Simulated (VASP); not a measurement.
Wanted: the native input for a VASP 6.6.1 run.

```
Task                   : single point
Functional             : PBE
Potentials or basis    : VASP PAW PBE potentials, release 64 (Sr_sv, Ru_pv)
Cutoff                 : 500 eV
k mesh                 : 4 × 4 × 4
Occupations            : gaussian, width 0.1 eV
Spin                   : collinear spin, ferromagnetic start
Starting moments       : [0.0, 1.0, 1.0, 1.0] μB
Dipole correction      : no
Further INCAR settings : ALGO = Normal; EDIFF = 1e-06; NBANDS = 38
```

The structure of SrRu3 lies in POSCAR:

```
SrRu3
1.0
    0.0000000000      3.2501798601      3.2501798601
    3.2501798601      0.0000000000      3.2501798601
    3.2501798601      3.2501798601      0.0000000000
Sr Ru
1 3
Direct
    0.5000000000      0.5000000000      0.5000000000
    0.2500000000      0.2500000000      0.2500000000
    0.7500000000      0.7500000000      0.7500000000
    0.0000000000      0.0000000000      0.0000000000
```

The cell was generated, and may not be a known phase.

The input as run:

INCAR

```
PREC = Accurate ; ENCUT = 500
EDIFF = 1E-6 ; ISMEAR = 0
SIGMA = 0.1 ; LREAL = F
LASPH = T ; NELM = 200
ALGO = Normal ; ISIF = 2
LWAVE = F ; LCHARG = F
ISPIN = 2 ; MAGMOM = 0 1 1 1
LORBIT = 11 ; LMAXMIX = 4
GGA = PE ; NBANDS = 38
GGA_COMPAT = F
```

KPOINTS

```
Automatic mesh
0
Gamma
  4 4 4
```

Potentials or basis: VASP PAW PBE potentials, release 64 (Sr_sv, Ru_pv).

Run with:

```sh
$ cat potpaw_PBE.64/Sr_sv/POTCAR potpaw_PBE.64/Ru_pv/POTCAR > POTCAR
$ mpirun -np 1 vasp_std > vasp.out
```

Results of the run:

```
Pressure                                              : 0.6 GPa
Band gap on the k mesh                                : zero (filled and empty bands overlap)
Net moment                                            : 0.00 μB per cell
Valence electrons inside the program's atomic spheres : Sr 8.38; Ru 12.55, 12.41 (each value once)
```

Caveat: the k points lie up to 0.42 Å⁻¹ apart.

Wall time 120 s on 1 thread of Intel Xeon 8481C (shared host), peak memory 0.25 GiB.
